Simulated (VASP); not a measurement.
**Mn: single point with PBE**

Mn:

```
Mn
1.0
     0.00000    1.75132    1.75132
     1.75132    0.00000    1.75132
     1.75132    1.75132    0.00000
Mn
1
Direct
  0.00000 0.00000 0.00000
```

This isn't the form of Mn at room conditions, which is a 58-atom cubic cell.

```yaml
Program: VASP 6.6.1
Task: single point
Functional: PBE
Potentials_or_basis: VASP PAW PBE potentials, release 64 (Mn_pv)
Cutoff: 500 eV
k_mesh: 26 × 26 × 26
Occupations: gaussian, width 0.1 eV
Spin: no spin polarisation
```

```yaml
Pressure: -0.3 GPa
Band_gap_on_the_k_mesh: zero (an odd number of electrons rules out a gap without spin polarisation)
```

Levels at points of the mesh, in eV from the Fermi level:
```
           k point  band 5  band 6  band 7  band 8  band 9  band 10
(0.00, 0.00, 0.00)   -1.15   -1.15   -1.15    0.53    0.53    21.40
(0.50, 0.00, 0.00)   -1.27   -1.27    0.49    1.70    1.70     9.04
(0.50, 0.50, 0.00)   -3.92    1.67    2.01    2.01    3.53    12.27
```

Wall time 19 s on 1 thread of Intel(R) Xeon(R) 6975P-C (Granite Rapids), with other jobs on the host, peak memory 0.17 GiB.

Caveat: the run has no spin polarisation. Spin polarisation is off, so any magnetic state and its effect on volume and gap are missing.
